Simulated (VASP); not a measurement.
# Hf3TlS4 (I422) in VASP: single point with PBE

Aim: the single point of Hf3TlS4 with PBE.

All numbers are computed with VASP 6.6.1; they aren't measurements. Logs are shortened: lines on timing, memory, paths and dates and some standing lists are left out, and cuts for length are marked.

## Step 1: The cell of the first run

It takes space group I422 (No. 97, tetragonal). The conventional cell has a = 6.888 Å, b = 6.888 Å, c = 6.663 Å, α = 90.00°, β = 90.00°, γ = 90.00°. Within 3.5 Å of Hf (site symmetry 222) lie 8 S at 2.51 to 3.42 Å and 4 Hf at 3.33 to 3.44 Å and 2 Tl at 3.44 Å. Within 4.0 Å of Hf (site symmetry 422) lie 8 S at 3.00 Å and 2 Tl at 3.33 Å and 4 Hf at 3.44 Å. Within 4.0 Å of Tl (site symmetry 422) lie 8 S at 3.00 Å and 6 Hf at 3.33 to 3.44 Å. Within 3.6 Å of S (site symmetry 2) lie 6 Hf at 2.51 to 3.42 Å and 2 Tl at 3.00 Å and 6 S at 3.51 to 3.53 Å.

The cell was generated, and may not be a known phase.

## Step 2: Single point, PBE

INCAR reads:

```
SYSTEM = Hf3TlS4
PREC = Accurate
ENCUT = 500
EDIFF = 1E-6
ISMEAR = 0
SIGMA = 0.2
LREAL = .False.
LASPH = .True.
NELM = 120
ALGO = Normal
ISIF = 2
LWAVE = .False.
LCHARG = .True.
GGA = PE
LELF = .True.
LVHAR = .True.
NBANDS = 44
GGA_COMPAT = .False.
```

KPOINTS reads:

```
Automatic mesh
0
Gamma
  3 3 3
  0 0 0
```

POSCAR reads:

```
Hf3TlS4
1.0
   -3.4438009622      3.4438009622      3.3314273328
    3.4438009622     -3.4438009622      3.3314273328
    3.4438009622      3.4438009622     -3.3314273328
Hf Tl S
3 1 4
Direct
    0.5000000000      0.0000000000      0.5000000000
    0.0000000000      0.5000000000      0.5000000000
    0.5000000000      0.5000000000      0.0000000000
    0.0000000000      0.0000000000      0.0000000000
    0.9431882951      0.4431882951      0.8863765903
    0.5568117049      0.0568117049      0.1136234097
    0.0568117049      0.9431882951      0.5000000000
    0.4431882951      0.5568117049      0.5000000000
```

Potentials or basis: VASP PAW PBE potentials, release 64 (Hf_pv, Tl_d, S).

Run with:

```
$ cat potpaw_PBE.64/Hf_pv/POTCAR potpaw_PBE.64/Tl_d/POTCAR potpaw_PBE.64/S/POTCAR > POTCAR
$ mpirun -np 1 vasp_std > vasp.out
```

OUTCAR:

```text
SYSTEM = Hf3TlS4
   PREC = Accurate
   ENCUT = 500
   EDIFF = 1E-6
   ISMEAR = 0
   LREAL = .False.
   LASPH = .True.
   NELM = 120
   ISIF = 2
   GGA = PE

 ion  position               nearest neighbor table
   1  0.500  0.000  0.500-   7 2.51   8 2.51   5 2.51   6 2.51   2 3.33   2 3.33   4 3.44   3 3.44
                             4 3.44   3 3.44
   2  0.000  0.500  0.500-   7 2.51   8 2.51   6 2.51   5 2.51   1 3.33   1 3.33   4 3.44   4 3.44
                             3 3.44   3 3.44
   3  0.500  0.500  0.000-   5 3.00   6 3.00   7 3.00   8 3.00   8 3.00   7 3.00   6 3.00   5 3.00
                             4 3.33   4 3.33   2 3.44   1 3.44   2 3.44   1 3.44
   4  0.000  0.000  0.000-   5 3.00   6 3.00   8 3.00   7 3.00   7 3.00   8 3.00   5 3.00   6 3.00
                             3 3.33   3 3.33   2 3.44   1 3.44   1 3.44   2 3.44
   5  0.943  0.443  0.886-   1 2.51   2 2.51   3 3.00   4 3.00   3 3.00   4 3.00
   6  0.557  0.057  0.114-   2 2.51   1 2.51   3 3.00   4 3.00   3 3.00   4 3.00
   7  0.057  0.943  0.500-   1 2.51   2 2.51   3 3.00   4 3.00   4 3.00   3 3.00
   8  0.443  0.557  0.500-   1 2.51   2 2.51   4 3.00   3 3.00   3 3.00   4 3.00

  LATTYP: Found a body centered tetragonal cell.
 ALAT       =     6.8876019244
 C/A-ratio  =     0.9673693019

  Lattice vectors:

 A1 = (  -3.4438009622,   3.4438009622,   3.3314273328)
 A2 = (   3.4438009622,  -3.4438009622,   3.3314273328)
 A3 = (   3.4438009622,   3.4438009622,  -3.3314273328)

Analysis of symmetry for initial positions (statically):
=====================================================================
 Subroutine PRICEL returns:
 Original cell was already a primitive cell.

 Routine SETGRP: Setting up the symmetry group for a
 body centered tetragonal supercell.

 Subroutine GETGRP returns: Found  8 space group operations
 (whereof  8 operations were pure point group operations)
 out of a pool of 16 trial point group operations.

The static configuration has the point symmetry D_4 .

Analysis of symmetry for dynamics (positions and initial velocities):
=====================================================================
 Subroutine PRICEL returns:
 Original cell was already a primitive cell.

 Routine SETGRP: Setting up the symmetry group for a
 body centered tetragonal supercell.

 Subroutine GETGRP returns: Found  8 space group operations
 (whereof  8 operations were pure point group operations)
 out of a pool of 16 trial point group operations.

The dynamic configuration has the point symmetry D_4 .

 Subroutine INISYM returns: Found  8 space group operations
[... 97 lines left out ...]
   ISYM   =      2    0-nonsym 1-usesym 2-fastsym
   POTIM  = 0.5000    time-step for ionic-motion
   TEBEG  =    0.0;   TEEND  =   0.0 temperature during run
   PSTRESS=    0.0 pullay stress
   NELECT =      67.0000    total number of electrons
   NUPDOWN=      -1.0000    fix difference up-down
   EMIN   =  10.00;   EMAX   =-10.00  energy-range for DOS
   EFERMI =   0.00;   METHOD = LEGACY
   ISMEAR =     0;   SIGMA  =   0.20  broadening in eV -4-tet -1-fermi 0-gaus
   EFERMI_NEDOS =   21; number of points for ismear=-14 and -15
   IALGO  =     38    algorithm
   IMIX   =      4    mixing-type and parameters
     AMIX     =   0.40;   BMIX     =  1.00
     AMIX_MAG =   1.60;   BMIX_MAG =  1.00
  volume/ion in A,a.u.               =      19.75       133.31
  Fermi-wavevector in a.u.,A,eV,Ry     =   1.229828  2.324037 20.578490  1.512476
  Thomas-Fermi vector in A             =   2.364700
   LORBIT       =      0    0 simple, 1 ext, 2 COOP (PROOUT), +10 PAW based schemes
   GGA     = PE    functional components
   LHFCALC =     F    Hartree Fock is set to
   AEXX    =    0.0000 exact exchange contribution
   IVDW    =     0    specifies the selected vdW correction
   LEPSILON=     F    determine dielectric tensor
   LRPA    =     F    only Hartree local field effects (RPA)
 non-spin polarized calculation
 Gauss-broadening in eV      SIGMA  =   0.20
  energy-cutoff  :      500.00
  volume of cell :      158.04
 maximum number of plane-waves:      4024
 NGX is ok and might be reduce to    48

 number of electron      67.0000002 magnetization

 Free energy of the ion-electron system (eV)
  ---------------------------------------------------
  ext. energy  EPLUGINS =         0.00000000
  ---------------------------------------------------
  free energy    TOTEN  =       -54.02537990 eV

  energy without entropy =      -53.94201014  energy(sigma->0) =      -53.98369502

 E-fermi :   7.2840     XC(G=0): -10.9264

 val. band max:        7.2710934962   @ k =   0.3333  -0.0000   0.0000
 cond. band min:       7.3851140273   @ k =  -0.3333   0.3333   0.3333
 fundamental gap:      0.1140205311
 Fermi energy:         7.2839545986

 k-point     1 :       0.0000    0.0000    0.0000
  band No.  band energies     occupation
      1     -24.9740      2.00000
      2     -24.8885      2.00000
      3     -24.8885      2.00000
      4     -24.5628      2.00000
      5     -24.4623      2.00000
      6     -24.4623      2.00000
[... 271 lines left out ...]
     43      10.6271      0.00000
     44      10.8972      0.00000

------------------------ aborting loop because EDIFF is reached ----------------------------------------

  FORCE on cell =-STRESS in cart. coord.  units (eV):
  Direction    XX          YY          ZZ          XY          YZ          ZX
  --------------------------------------------------------------------------------------
  -------------------------------------------------------------------------------------
  Total       -0.7508008     -0.7508008     -0.8529521      0.0000000     -0.0000000      0.0000000
  in kB       -7.6114762     -7.6114762     -8.6470665      0.0000000     -0.0000000      0.0000000
  external PRESSURE =      -7.9566730 kB  Pullay stress =       0.0000000 kB

 VOLUME and BASIS-vectors are now :
 -----------------------------------------------------------------------------
  energy-cutoff  :      500.00
  volume of cell :      158.04
      direct lattice vectors                 reciprocal lattice vectors
    -3.443800962  3.443800962  3.331427333     0.000000000  0.145188414  0.150085819
     3.443800962 -3.443800962  3.331427333     0.145188414  0.000000000  0.150085819
     3.443800962  3.443800962 -3.331427333     0.145188414  0.145188414  0.000000000

 POSITION                                       TOTAL-FORCE (eV/Angst)
 -----------------------------------------------------------------------------------
      0.00000      3.44380      0.00000         0.000000      0.000000     -0.000000
      3.44380      0.00000      0.00000         0.000000      0.000000     -0.000000
      0.00000      0.00000      3.33143        -0.000000     -0.000000     -0.000000
      0.00000      0.00000      0.00000         0.000000     -0.000000     -0.000000
      1.33060      4.77441      1.66571        -0.059087     -0.059087      0.000000
     -1.33060      2.11320      1.66571         0.059087      0.059087     -0.000000
      4.77441     -1.33060      1.66571        -0.059087      0.059087      0.000000
      2.11320      1.33060      1.66571         0.059087     -0.059087     -0.000000
 -----------------------------------------------------------------------------------
    total drift:                                0.000000     -0.000000      0.000000

  FREE ENERGIE OF THE ION-ELECTRON SYSTEM (eV)
  ---------------------------------------------------
  free  energy   TOTEN  =       -54.0253799046 eV

  energy  without entropy=      -53.9420101449  energy(sigma->0) =      -53.98369502
```

OSZICAR:

```text
N       E                     dE             d eps       ncg     rms          rms(c)
DAV:   1     0.349799685455E+03    0.34980E+03   -0.33113E+04   528   0.137E+03
DAV:   2    -0.324087599644E+02   -0.38221E+03   -0.36921E+03   628   0.332E+02
DAV:   3    -0.566866990419E+02   -0.24278E+02   -0.23734E+02   656   0.639E+01
DAV:   4    -0.572836204398E+02   -0.59692E+00   -0.59121E+00   656   0.106E+01
DAV:   5    -0.572977581454E+02   -0.14138E-01   -0.14119E-01   656   0.142E+00    0.603E+01
DAV:   6    -0.541565178321E+02    0.31412E+01   -0.95987E+00   620   0.958E+00    0.394E+01
DAV:   7    -0.541961170412E+02   -0.39599E-01   -0.36373E+00   680   0.613E+00    0.119E+01
DAV:   8    -0.540993668724E+02    0.96750E-01   -0.20049E+00   648   0.383E+00    0.204E+00
DAV:   9    -0.540277055777E+02    0.71661E-01   -0.51655E-01   664   0.175E+00    0.106E+00
DAV:  10    -0.540253215998E+02    0.23840E-02   -0.21083E-02   648   0.506E-01    0.461E-01
DAV:  11    -0.540254252206E+02   -0.10362E-03   -0.17870E-03   672   0.150E-01    0.165E-01
DAV:  12    -0.540253864878E+02    0.38733E-04   -0.29456E-04   664   0.559E-02    0.793E-02
DAV:  13    -0.540253821644E+02    0.43233E-05   -0.75077E-05   640   0.297E-02    0.507E-02
DAV:  14    -0.540253799485E+02    0.22159E-05   -0.19751E-05   648   0.142E-02    0.947E-03
DAV:  15    -0.540253799046E+02    0.43878E-07   -0.12234E-06   408   0.442E-03
   1 F= -.54025380E+02 E0= -.53983695E+02  d E =-.833698E-01
```

stdout:

```text
POSCAR found type information on POSCAR HfTlS
 POSCAR found :  3 types and       8 ions
 scaLAPACK will be used
 LDA part: xc-table for (Slater+PW92), standard interpolation
 POSCAR, INCAR and KPOINTS ok, starting setup
 FFT: planning ... GRIDC
 FFT: planning ... GRID_SOFT
 FFT: planning ... GRID
 WAVECAR not read
 entering main loop
```

Wall time 40 s (1 thread of Intel Xeon 8481C, shared host); peak memory 0.33 GiB.

Results:

```yaml
Free_energy: -54.0254 eV
Pressure: -0.8 GPa
Largest_force: 0.084 eV/Å
Band_gap_on_the_k_mesh: zero (an odd number of electrons rules out a gap without spin polarisation)
```

Forces in eV/Å, atoms in the order of the input:
```
Hf   0.000  0.000  0.000
Hf   0.000  0.000  0.000
Hf   0.000  0.000  0.000
Tl   0.000  0.000  0.000
S   -0.059 -0.059  0.000
S    0.059  0.059  0.000
S   -0.059  0.059  0.000
S    0.059 -0.059  0.000
```

Caveat: the k points lie up to 0.44 Å⁻¹ apart, too coarse for converged energies and pressures of a metal; spin-orbit coupling is left out, which moves the levels of the heavy elements; an odd number of electrons without spin polarisation forces a metal; a magnetic or distorted state may lie lower.

The gap in the log of VASP goes by the Fermi energy; the results here count the filled bands.